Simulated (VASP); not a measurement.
A run of VASP 6.6.1 is set up as follows.

File INCAR:

```
  PREC = Accurate
  ENCUT = 520
  EDIFF = 1E-6
  ISMEAR = 0
  SIGMA = 0.05
  LREAL = False
  LASPH = True
  NELM = 100
  ALGO = Normal
  ISIF = 2
  LWAVE = False
  LCHARG = True
  LDIPOL = True
  IDIPOL = 3
  DIPOL = 0.5 0.5 0.500
  GGA = PE
  IVDW = 12
  LELF = True
  LVHAR = True
  LVACPOTAV = True
  NBANDS = 59
```

File KPOINTS:

```
regular mesh
0
Gamma
  9 9 1
```

Contents of POSCAR:

```
Bi2Se3
1.0
    4.1436098281      0.0000000000      0.0000000000
   -2.0718049140      3.5884713745      0.0000000000
    0.0000000000      0.0000000000     31.4820458992
Se Bi
6 4
Direct
    0.0000000000      0.0000000000      0.2382310230
    0.6666666667      0.3333333333      0.3492334484
    0.3333333333      0.6666666667      0.4602358738
    0.6666666667      0.3333333333      0.5397641262
    0.3333333333      0.6666666667      0.6507665516
    0.0000000000      0.0000000000      0.7617689770
    0.3333333333      0.6666666667      0.2881749062
    0.0000000000      0.0000000000      0.4102919906
    0.0000000000      0.0000000000      0.5897080094
    0.6666666667      0.3333333333      0.7118250938
```

Potentials or basis: VASP PAW PBE potentials, release 64 (Se, Bi_d).

Command:

```sh
$ cat potpaw_PBE.64/Se/POTCAR potpaw_PBE.64/Bi_d/POTCAR > POTCAR
$ mpirun -np 1 vasp_std > vasp.out
```

Problem. What does it give for the largest force?

Solution. 0.041 eV/Å.

Problem. Estimate the band gap on the k mesh.

Solution. 0.51 eV.

Forces on the atoms (eV/Å):
```
Se   0.000  0.000  0.008
Se   0.000  0.000  0.022
Se   0.000  0.000  0.024
Se   0.000  0.000 -0.024
Se   0.000  0.000 -0.022
Se   0.000  0.000 -0.008
Bi   0.000  0.000 -0.041
Bi   0.000  0.000 -0.012
Bi   0.000  0.000  0.012
Bi   0.000  0.000  0.041
```

Caveat: spin-orbit coupling is left out, which moves the levels of the heavy elements.

Run time: the PBE+D3(BJ) single point behind this (10 atoms in its input) needed 26 min of wall time on one MPI rank of Intel Xeon 8259CL. The host was shared, so the time is rough.
